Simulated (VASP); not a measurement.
# BaTa3O2 (P-4m2) in VASP: notebook

Runs on BaTa3O2. Level: PBE. Tasks: single point, relaxation of cell and atoms.

Program: VASP 6.6.1. These are calculated values, not measurements. Logs are shortened: lines on timing, memory, paths and dates and some standing lists are left out, and cuts for length are marked.

## (1) The cell of the first run

Symmetry: P-4m2, No. 115, tetragonal system. Conventional cell: a = 4.601 Å, b = 4.601 Å, c = 5.171 Å, α = 90.00°, β = 90.00°, γ = 90.00°. Ba (site symmetry -4m2) has 4 O at 2.36 Å within 3.1 Å. Within 3.1 Å of Ta (site symmetry -4m2) lie 4 O at 2.36 Å. Ta (site symmetry 2mm) has 1 O at 1.95 Å within 2.6 Å. Within 2.6 Å of O (site symmetry 2mm) lie 3 Ta at 1.95 to 2.36 Å and 2 Ba at 2.36 Å.

The cell was generated, and may not be a known phase.

## (2) Single point, PBE

INCAR

```
SYSTEM = BaTa3O2
PREC = Accurate
ENCUT = 520
EDIFF = 1E-6
ISMEAR = 0
SIGMA = 0.1
LREAL = .False.
LASPH = .True.
NELM = 100
ALGO = Normal
ISIF = 2
LWAVE = .False.
LCHARG = .False.
GGA = PE
NBANDS = 36
```

KPOINTS

```
regular mesh
0
Gamma
  8 8 8
  0 0 0
```

POSCAR

```
BaTa3O2
1.0
    4.6011963375      0.0000000000      0.0000000000
    0.0000000000      4.6011963375      0.0000000000
    0.0000000000      0.0000000000      5.1708003922
Ba Ta O
1 3 2
Direct
    0.0000000000      0.0000000000      0.0000000000
    0.5000000000      0.5000000000      0.0000000000
    0.0000000000      0.5000000000      0.5244536247
    0.5000000000      0.0000000000      0.4755463753
    0.0000000000      0.5000000000      0.9019108172
    0.5000000000      0.0000000000      0.0980891828
```

Potentials or basis: VASP PAW PBE potentials, release 64 (Ba_sv, Ta_pv, O).

The run is started by

```console
$ cat potpaw_PBE.64/Ba_sv/POTCAR potpaw_PBE.64/Ta_pv/POTCAR potpaw_PBE.64/O/POTCAR > POTCAR
$ mpirun -np 1 vasp_std > vasp.out
```

OUTCAR:

```text
SYSTEM = BaTa3O2
   PREC = Accurate
   ENCUT = 520
   EDIFF = 1E-6
   ISMEAR = 0
   LREAL = .False.
   LASPH = .True.
   NELM = 100
   ISIF = 2
   GGA = PE

 ion  position               nearest neighbor table
   1  0.000  0.000  0.000-   5 2.36   6 2.36   5 2.36   6 2.36   2 3.25   2 3.25   2 3.25   2 3.25
                             3 3.37   4 3.37   3 3.37   4 3.37   4 3.56   3 3.56   4 3.56   3 3.56
   2  0.500  0.500  0.000-   5 2.36   6 2.36   6 2.36   5 2.36   1 3.25   1 3.25   1 3.25   1 3.25
                             3 3.37   3 3.37   4 3.37   4 3.37   4 3.56   3 3.56   4 3.56   3 3.56
   3  0.000  0.500  0.524-   5 1.95   4 3.26   4 3.26   4 3.26   4 3.26   1 3.37   2 3.37   2 3.37
                             1 3.37   1 3.56   2 3.56   2 3.56   1 3.56
   4  0.500  0.000  0.476-   6 1.95   3 3.26   3 3.26   3 3.26   3 3.26   1 3.37   1 3.37   2 3.37
                             2 3.37   1 3.56   2 3.56   1 3.56   2 3.56
   5  0.000  0.500  0.902-   3 1.95   2 2.36   1 2.36   1 2.36   2 2.36
   6  0.500  0.000  0.098-   4 1.95   2 2.36   1 2.36   2 2.36   1 2.36

  LATTYP: Found a simple tetragonal cell.
 ALAT       =     4.6011963375
 C/A-ratio  =     1.1237947727

  Lattice vectors:

 A1 = (   4.6011963375,   0.0000000000,   0.0000000000)
 A2 = (   0.0000000000,   4.6011963375,   0.0000000000)
 A3 = (   0.0000000000,   0.0000000000,   5.1708003922)

Analysis of symmetry for initial positions (statically):
=====================================================================
 Subroutine PRICEL returns:
 Original cell was already a primitive cell.

 Routine SETGRP: Setting up the symmetry group for a
 simple tetragonal supercell.

 Subroutine GETGRP returns: Found  8 space group operations
 (whereof  8 operations were pure point group operations)
 out of a pool of 16 trial point group operations.

The static configuration has the point symmetry D_2d.

Analysis of symmetry for dynamics (positions and initial velocities):
=====================================================================
 Subroutine PRICEL returns:
 Original cell was already a primitive cell.

 Routine SETGRP: Setting up the symmetry group for a
 simple tetragonal supercell.

 Subroutine GETGRP returns: Found  8 space group operations
 (whereof  8 operations were pure point group operations)
 out of a pool of 16 trial point group operations.

The dynamic configuration has the point symmetry D_2d.

 Subroutine INISYM returns: Found  8 space group operations
 (whereof  8 operations are pure point group operations),
 and found     1 'primitive' translations
[... 107 lines left out ...]
   IBRION =     -1    ionic relax: 0-MD 1-quasi-New 2-CG
   NFREE  =      0    steps in history (QN), initial steepest desc. (CG)
   ISIF   =      2    stress and relaxation
   ISYM   =      2    0-nonsym 1-usesym 2-fastsym
   POTIM  = 0.5000    time-step for ionic-motion
   TEBEG  =    0.0;   TEEND  =   0.0 temperature during run
   PSTRESS=    0.0 pullay stress
   NELECT =      55.0000    total number of electrons
   NUPDOWN=      -1.0000    fix difference up-down
   EMIN   =  10.00;   EMAX   =-10.00  energy-range for DOS
   EFERMI =   0.00;   METHOD = LEGACY
   ISMEAR =     0;   SIGMA  =   0.10  broadening in eV -4-tet -1-fermi 0-gaus
   EFERMI_NEDOS =   21; number of points for ismear=-14 and -15
   IALGO  =     38    algorithm
   IMIX   =      4    mixing-type and parameters
     AMIX     =   0.40;   BMIX     =  1.00
     AMIX_MAG =   1.60;   BMIX_MAG =  1.00
  volume/ion in A,a.u.               =      18.25       123.12
  Fermi-wavevector in a.u.,A,eV,Ry     =   1.301455  2.459394 23.045360  1.693786
  Thomas-Fermi vector in A             =   2.432588
   LORBIT       =      0    0 simple, 1 ext, 2 COOP (PROOUT), +10 PAW based schemes
   GGA     = PE    functional components
   LHFCALC =     F    Hartree Fock is set to
   AEXX    =    0.0000 exact exchange contribution
   IVDW    =     0    specifies the selected vdW correction
   LEPSILON=     F    determine dielectric tensor
   LRPA    =     F    only Hartree local field effects (RPA)
 non-spin polarized calculation
 Gauss-broadening in eV      SIGMA  =   0.10
  energy-cutoff  :      520.00
  volume of cell :      109.47
 maximum number of plane-waves:      2974
 NGX is ok and might be reduce to    36

 number of electron      55.0000017 magnetization

 Free energy of the ion-electron system (eV)
  ---------------------------------------------------
  ext. energy  EPLUGINS =         0.00000000
  ---------------------------------------------------
  free energy    TOTEN  =       -48.40982350 eV

  energy without entropy =      -48.38415889  energy(sigma->0) =      -48.39699120

 E-fermi :   4.8777     XC(G=0): -11.2608

 val. band max:        4.8763924816   @ k =   0.5000   0.5000   0.2500
 cond. band min:       4.8778775841   @ k =   0.2500   0.0000   0.0000
 fundamental gap:      0.0014851024
 Fermi energy:         4.8776927798

 k-point     1 :       0.0000    0.0000    0.0000
  band No.  band energies     occupation
      1     -30.7689      2.00000
      2     -30.7689      2.00000
      3     -30.7550      2.00000
      4     -30.6954      2.00000
      5     -30.4293      2.00000
      6     -30.4293      2.00000
[... 925 lines left out ...]
     35       7.4454      0.00000
     36       7.7370      0.00000

 [... further k-points ...]

------------------------ aborting loop because EDIFF is reached ----------------------------------------

  FORCE on cell =-STRESS in cart. coord.  units (eV):
  Direction    XX          YY          ZZ          XY          YZ          ZX
  --------------------------------------------------------------------------------------
  -------------------------------------------------------------------------------------
  Total        1.8493102      1.8493102      0.8307359      0.0000000      0.0000000      0.0000000
  in kB       27.0658111     27.0658111     12.1583387      0.0000000      0.0000000      0.0000000
  external PRESSURE =      22.0966536 kB  Pullay stress =       0.0000000 kB

 VOLUME and BASIS-vectors are now :
 -----------------------------------------------------------------------------
  energy-cutoff  :      520.00
  volume of cell :      109.47
      direct lattice vectors                 reciprocal lattice vectors
     4.601196338  0.000000000  0.000000000     0.217334781  0.000000000  0.000000000
     0.000000000  4.601196338  0.000000000     0.000000000  0.217334781  0.000000000
     0.000000000  0.000000000  5.170800392     0.000000000  0.000000000  0.193393657

 POSITION                                       TOTAL-FORCE (eV/Angst)
 -----------------------------------------------------------------------------------
      0.00000      0.00000      0.00000        -0.000000      0.000000      0.000000
      2.30060      2.30060      0.00000         0.000000     -0.000000      0.000000
      0.00000      2.30060      2.71185         0.000000      0.000000     -0.049683
      2.30060      0.00000      2.45896         0.000000      0.000000      0.049683
      0.00000      2.30060      4.66360         0.000000      0.000000     -0.086809
      2.30060      0.00000      0.50720         0.000000      0.000000      0.086809
 -----------------------------------------------------------------------------------
    total drift:                                0.000000      0.000000     -0.000000

  FREE ENERGIE OF THE ION-ELECTRON SYSTEM (eV)
  ---------------------------------------------------
  free  energy   TOTEN  =       -48.4098235050 eV

  energy  without entropy=      -48.3841588870  energy(sigma->0) =      -48.39699120
```

OSZICAR:

```text
N       E                     dE             d eps       ncg     rms          rms(c)
DAV:   1     0.511833776713E+03    0.51183E+03   -0.29719E+04  5400   0.150E+03
DAV:   2    -0.234558074389E+02   -0.53529E+03   -0.52258E+03  6496   0.417E+02
DAV:   3    -0.565070478983E+02   -0.33051E+02   -0.32416E+02  6916   0.970E+01
DAV:   4    -0.574870750641E+02   -0.98003E+00   -0.97552E+00  7920   0.149E+01
DAV:   5    -0.575033015016E+02   -0.16226E-01   -0.16204E-01  6828   0.168E+00    0.283E+01
DAV:   6    -0.488286124304E+02    0.86747E+01   -0.48033E+01  6660   0.351E+01    0.136E+01
DAV:   7    -0.484922516975E+02    0.33636E+00   -0.54173E+00  6892   0.109E+01    0.746E+00
DAV:   8    -0.485558597268E+02   -0.63608E-01   -0.18113E+00  6872   0.602E+00    0.277E+00
DAV:   9    -0.484155501950E+02    0.14031E+00   -0.95955E-01  7304   0.294E+00    0.967E-01
DAV:  10    -0.484105819041E+02    0.49683E-02   -0.75601E-02  6480   0.147E+00    0.421E-01
DAV:  11    -0.484097452263E+02    0.83668E-03   -0.92759E-03  6844   0.538E-01    0.104E-01
DAV:  12    -0.484098076135E+02   -0.62387E-04   -0.61856E-04  6472   0.133E-01    0.395E-02
DAV:  13    -0.484098260754E+02   -0.18462E-04   -0.64818E-05  7452   0.413E-02    0.144E-02
DAV:  14    -0.484098238438E+02    0.22316E-05   -0.13468E-05  6380   0.190E-02    0.508E-03
DAV:  15    -0.484098235050E+02    0.33883E-06   -0.90594E-07  3568   0.614E-03
   1 F= -.48409824E+02 E0= -.48396991E+02  d E =-.256646E-01
```

Wall time 5.5 min (1 thread of Intel Xeon Platinum 8488C (Sapphire Rapids), shared host); peak memory 0.4 GiB.

What came out:

| Item | Value |
| --- | --- |
| Free energy | -48.4098 eV |
| Pressure | 2.2 GPa |
| Largest force | 0.087 eV/Å |
| Band gap on the k mesh | zero (an odd number of electrons rules out a gap without spin polarisation) |

Forces on the atoms (eV/Å):
```
Ba   0.000  0.000  0.000
Ta   0.000  0.000  0.000
Ta   0.000  0.000 -0.050
Ta   0.000  0.000  0.050
O    0.000  0.000 -0.087
O    0.000  0.000  0.087
```

Caveat: spin-orbit coupling is left out, which moves the levels of the heavy elements.

## (3) Relaxation of cell and atoms, PBE

This run uses another cell than the first one, of 16.32 Å³/atom.

INCAR

```
SYSTEM = BaTa3O2
  PREC = Accurate
  ENCUT = 600
  EDIFF = 1E-6
  ISMEAR = 0
  SIGMA = 0.1
  LREAL = .FALSE.
  LASPH = .TRUE.
  NELM = 60
  ALGO = Normal
  ISIF = 3
  LWAVE = .FALSE.
  LCHARG = .FALSE.
  GGA = PE
  IBRION = 2
  NSW = 90
  EDIFFG = -0.04
```

KPOINTS

```
Automatic mesh
0
G
  6 6 2
  0 0 0
```

POSCAR

```
BaTa3O2
1.0
    3.5483469300      0.0000000000      0.0000000000
    0.0000000000      3.5483469300      0.0000000000
    0.0000000000      0.0000000000      7.7766666900
Ba Ta O
1 3 2
Direct
    0.0000000000      0.0000000000      0.0000000000
    0.5000000000      0.5000000000      0.0000000000
    0.0000000000      0.5000000000      0.3820000000
    0.5000000000      0.0000000000      0.6180000000
    0.0000000000      0.5000000000      0.7340000300
    0.5000000000      0.0000000000      0.2659999700
```

Potentials or basis: VASP PAW PBE potentials, release 64 (Ba_sv, Ta_pv, O).

The run is started by

```console
$ cat potpaw_PBE.64/Ba_sv/POTCAR potpaw_PBE.64/Ta_pv/POTCAR potpaw_PBE.64/O/POTCAR > POTCAR
$ mpirun -np 1 vasp_std > vasp.out
```

Wall time 48 min (1 thread of Intel Xeon Platinum 8488C (Sapphire Rapids), shared host); peak memory 0.31 GiB.

It converged, with:

| Quantity | Value |
| --- | --- |
| Free energy | -49.2928 eV |
| Relaxed volume | 16.63 Å³/atom |
| Relaxed cell | a = 4.949 Å, b = 4.949 Å, c = 4.075 Å, α = 90.00°, β = 90.00°, γ = 90.00° |
| Space group after relaxing (to 0.1 Å) | P4/mmm (No. 123) |
| Pressure after relaxing | -0.1 GPa |
| Largest force after relaxing | 0.021 eV/Å |
| Band gap on the k mesh | zero (an odd number of electrons rules out a gap without spin polarisation) |

Forces on the atoms (eV/Å):
```
Ba   0.000  0.000  0.000
Ta   0.000  0.000  0.000
Ta   0.000  0.000 -0.002
Ta   0.000  0.000  0.002
O    0.000  0.000  0.021
O    0.000  0.000 -0.021
```

Stress tensor (GPa, compression positive):
```
-0.17  0.00  0.00
 0.00 -0.17  0.00
 0.00  0.00 -0.08
```

Final structure:
```yaml
crystal:
  lattice:
    - [4.94857, 0.00000, 0.00000]
    - [0.00000, 4.94857, 0.00000]
    - [0.00000, 0.00000, 4.07486]
  atoms:
    - { symbol: Ba, position: [0.00000, 0.00000, 0.00000] }
    - { symbol: Ta, position: [0.50000, 0.50000, 0.00000] }
    - { symbol: Ta, position: [0.00000, 0.50000, 0.49924] }
    - { symbol: Ta, position: [0.50000, 0.00000, 0.50076] }
    - { symbol: O, position: [0.00000, 0.50000, 0.99901] }
    - { symbol: O, position: [0.50000, 0.00000, 0.00099] }
```

Levels at points of the mesh, in eV from the Fermi level:
| k point | band 25 | band 26 | band 27 | band 28 | band 29 | band 30 | band 31 | band 32 |
| --- | --- | --- | --- | --- | --- | --- | --- | --- |
| (0.00, 0.00, 0.00) | -2.64 | -2.64 | -0.33 | -0.33 | 0.21 | 0.55 | 1.00 | 1.90 |
| (0.50, 0.00, 0.00) | -1.16 | -1.12 | -0.77 | -0.43 | -0.19 | -0.05 | 0.43 | 0.68 |
| (0.50, 0.50, 0.00) | -1.18 | -0.62 | 0.30 | 0.34 | 0.34 | 0.68 | 0.68 | 0.75 |
| (0.00, 0.00, 0.50) | -1.52 | -1.48 | -0.40 | -0.30 | 0.87 | 1.41 | 1.82 | 1.82 |
| (0.50, 0.00, 0.50) | -1.14 | -0.63 | 0.04 | 0.05 | 0.41 | 1.00 | 1.65 | 1.87 |
| (0.50, 0.50, 0.50) | -0.86 | -0.52 | -0.09 | 0.57 | 1.58 | 2.56 | 2.56 | 2.89 |

Caveat: the k points lie up to 0.77 Å⁻¹ apart in the final cell, too coarse for converged energies and pressures of a metal; a cell axis changed by over 15 % at a fixed basis, so the end point is rough; spin-orbit coupling is left out, which moves the levels of the heavy elements.

## (4) Relaxation of cell and atoms, PBE

This run uses another cell than the first one, of 18.17 Å³/atom.

INCAR

```
ALGO = Normal ; EDIFF = 1E-6
EDIFFG = -0.04 ; ENCUT = 600
GGA = PE ; IBRION = 2
ISIF = 3 ; ISMEAR = 0
LASPH = T ; LCHARG = F
LREAL = F ; LWAVE = F
NELM = 60 ; NSW = 90
PREC = Accurate ; SIGMA = 0.1
```

KPOINTS

```
k-points
0
Gamma
  4 4 4
```

POSCAR

```
BaTa3O2
1.0
    4.5877796950      0.0000000000      0.0000000000
    0.0000000000      4.5877796950      0.0000000000
    0.0000000000      0.0000000000      5.1793992932
Ba Ta O
1 3 2
Direct
    0.0000000000      0.0000000000      0.0000000000
    0.5000000000      0.5000000000      0.0000000000
    0.0000000000      0.5000000000      0.5229161197
    0.5000000000      0.0000000000      0.4770838803
    0.0000000000      0.5000000000      0.8998627786
    0.5000000000      0.0000000000      0.1001372214
```

The run is started by

```console
$ cat potpaw_PBE.64/Ba_sv/POTCAR potpaw_PBE.64/Ta_pv/POTCAR potpaw_PBE.64/O/POTCAR > POTCAR
$ mpirun -np 1 vasp_std > vasp.out
```

Run time: 5.2 min. Hardware: 1 thread of Intel Xeon Platinum 8488C (Sapphire Rapids), shared host; peak memory 0.31 GiB.

The run converged. Its results:

| Item | Value |
| --- | --- |
| Free energy | -48.3870 eV |
| Relaxed volume | 18.65 Å³/atom |
| Relaxed cell | a = 4.634 Å, b = 4.634 Å, c = 5.210 Å, α = 90.00°, β = 90.00°, γ = 90.00° |
| Space group after relaxing (to 0.1 Å) | P-4m2 (No. 115) |
| Energy gained by relaxing | 4.8 meV/atom |
| Ionic steps | 6 |
| Pressure after relaxing | 0.0 GPa |
| Largest force after relaxing | 0.038 eV/Å |
| Band gap on the k mesh | zero (an odd number of electrons rules out a gap without spin polarisation) |

Forces on the atoms (eV/Å):
```
Ba   0.000  0.000  0.000
Ta   0.000  0.000  0.000
Ta   0.000  0.000  0.038
Ta   0.000  0.000 -0.038
O    0.000  0.000  0.031
O    0.000  0.000 -0.031
```

Stress tensor (GPa, compression positive):
```
-0.09  0.00  0.00
 0.00 -0.09  0.00
 0.00  0.00  0.26
```

The path:
| step | energy change (eV) | largest force (eV/Å) | pressure (GPa) | volume (Å³) |
| --- | --- | --- | --- | --- |
| 1 | 0.0000 | 0.1306 | 2.90 | 109.01 |
| 2 | -0.0040 | 0.4281 | -2.86 | 114.29 |
| 3 | -0.0255 | 0.2859 | -0.22 | 111.72 |
| 4 | -0.0262 | 0.2232 | 0.29 | 111.92 |
| 5 | -0.0284 | 0.0526 | 0.04 | 111.83 |
| 6 | -0.0291 | 0.0377 | 0.02 | 111.90 |

Final structure:
```yaml
crystal:
  lattice:
    - [4.63439, 0.00000, 0.00000]
    - [0.00000, 4.63439, 0.00000]
    - [0.00000, 0.00000, 5.21025]
  atoms:
    - { symbol: Ba, position: [0.00000, 0.00000, 0.00000] }
    - { symbol: Ta, position: [0.50000, 0.50000, 0.00000] }
    - { symbol: Ta, position: [0.00000, 0.50000, 0.52550] }
    - { symbol: Ta, position: [0.50000, 0.00000, 0.47450] }
    - { symbol: O, position: [0.00000, 0.50000, 0.89897] }
    - { symbol: O, position: [0.50000, 0.00000, 0.10103] }
```

Levels at points of the mesh, in eV from the Fermi level:
| k point | band 24 | band 25 | band 26 | band 27 | band 28 | band 29 | band 30 | band 31 |
| --- | --- | --- | --- | --- | --- | --- | --- | --- |
| (0.00, 0.00, 0.00) | -2.30 | -0.82 | -0.82 | -0.50 | 0.21 | 0.42 | 1.20 | 1.20 |
| (0.50, 0.00, 0.00) | -1.29 | -1.18 | -0.79 | -0.61 | 0.32 | 0.50 | 0.52 | 0.74 |
| (0.50, 0.50, 0.00) | -1.65 | -1.32 | -1.00 | -1.00 | -0.62 | -0.01 | 0.54 | 0.98 |
| (0.00, 0.00, 0.50) | -1.55 | -1.49 | -1.34 | -0.22 | -0.22 | 0.41 | 0.41 | 1.74 |
| (0.50, 0.00, 0.50) | -1.28 | -1.19 | -0.64 | -0.41 | 0.10 | 0.26 | 0.55 | 1.25 |
| (0.50, 0.50, 0.50) | -1.51 | -0.77 | -0.45 | 0.39 | 0.39 | 0.94 | 1.05 | 1.54 |

Caveat: spin-orbit coupling is left out, which moves the levels of the heavy elements.

## (5) Summary

| task | cell | k mesh | cutoff (eV) | gap on the mesh (eV) | pressure (GPa) | relaxed volume (Å³/atom) | largest force (eV/Å) |
| --- | --- | --- | --- | --- | --- | --- | --- |
| single point | a = 4.601, b = 4.601, c = 5.171 Å, 6 atoms, atomic positions A | 8 × 8 × 8 | 520 | none | 2.2 | - | 0.09 |
| relaxation of cell and atoms | relaxed from a = 3.548, b = 3.548, c = 7.777 Å, 6 atoms, atomic positions B | 6 × 6 × 2 | 600 | none | -0.1 | 16.63 | 0.02 |
| relaxation of cell and atoms | relaxed from a = 4.588, b = 4.588, c = 5.179 Å, 6 atoms, atomic positions C | 4 × 4 × 4 | 600 | none | 0.0 | 18.65 | 0.04 |

Alike in all rows: level PBE; potentials or basis VASP PAW PBE potentials, release 64 (Ba_sv, Ta_pv, O); no spin polarisation; smearing gaussian 0.1 eV.

Caveats: some runs use coarse meshes; spin-orbit coupling is left out, which moves the levels of the heavy elements; a cell axis changed by over 15 % at a fixed basis, so the end point is rough (at least some runs).

Absolute energies hang on the potentials; compare differences alone.

The gap in the log of VASP goes by the Fermi energy; the results here count the filled bands.